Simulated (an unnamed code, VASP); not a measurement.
TiC: VASP beside the unnamed code

INCAR

```
SYSTEM = TiC
ALGO = Normal
EDIFF = 1E-6
ENCUT = 520
GGA = PS
ISIF = 2
ISMEAR = -1
LASPH = .True.
LCHARG = .False.
LREAL = .False.
LWAVE = .False.
NBANDS = 15
NELM = 100
PREC = Accurate
SIGMA = 0.03
```

KPOINTS

```
k-points
0
Gamma
  14 14 14
  0 0 0
```

The input POSCAR:

```
TiC
1.0
    0.0000000000      2.1207200000      2.1640000000
    2.1207200000      0.0000000000      2.1640000000
    2.1207200000      2.1207200000      0.0000000000
Ti C
1 1
Direct
    0.0000000000      0.0000000000      0.0000000000
    0.5000000000      0.5000000000      0.5000000000
```

Input for the unnamed code:

```yaml
crystal:
  lattice:
    - [0.0, 2.12072, 2.164]
    - [2.12072, 0.0, 2.164]
    - [2.12072, 2.12072, 0.0]
  atoms:
    - { symbol: Ti, position: [0.0, 0.0, 0.0] }
    - { symbol: C, position: [0.5, 0.5, 0.5] }
kpoints:
  mp_grid: { grid: [14, 14, 14] }
  band_path:
    path:
      - [0.0, 0.0, 0.0]
      - [0.0, 0.5, 0.5]
      - [0.25, 0.75, 0.5]
      - [0.0, 0.5, 0.0]
      - [0.0, 0.0, 0.0]
      - [0.5, 0.5, 0.0]
      - [0.37005, 0.62995, 0.0]
      - [-0.37005, 0.37005, 0.0]
      - [0.0, 0.0, 0.0]
    npoints: 5
scf:
  occupations: { method: fermi_dirac, width: 0.03 }
hamiltonian:
  xc: pbesol
  pseudopotentials: { kind: all_electron, lapw: { basis_error: 0.00025 } }
output:
  forces: true
  stress: true
  eigenvalues: true
```

Change from the starting cell: equal xx and yy strain of -2 %.

Alike in both runs: task single point; functional PBEsol; k mesh 14 × 14 × 14; occupations fermi-dirac, width 0.03 eV; no spin polarisation.

|  | VASP | unnamed code |
| --- | --- | --- |
| version | VASP 6.6.1 | unnamed code |
| potentials or method | VASP PAW PBE potentials, release 64 (Ti_sv, C), cutoff 520 eV | all-electron LAPW, scalar-relativistic |

VASP gave:

```
pressure (GPa)                                                : 4.8
traceless stress, the component that is largest in VASP (GPa) : -6.03
```

Q: Which values does the unnamed code return?

A: Pressure (GPa): 4.7; traceless stress, the component that is largest in VASP (GPa): -6.01.

VASP's potentials were made for PBE, not for PBEsol. The unnamed code ran all-electron here, and VASP with PAW potentials.

Time and hardware:

|  | VASP | unnamed code |
| --- | --- | --- |
| wall time | not given | 44 s |
| run on | 1 core | 1 thread |
| processor | Intel Xeon Platinum 8259CL (Skylake/Cascade Lake) | Arm Neoverse V2 |
| launch command | `mpirun -np 1 vasp_std > vasp.out` | `dft run input.yaml --threads 1 --pin off --max-ram 3072MiB --backend cpu --events-out ev --progress --plain --runs-dir out` |

Each run was timed once on a shared host, so it is rough. A time includes anything else that the run computed. The unnamed code was a development build. These times show the scale of the cost.
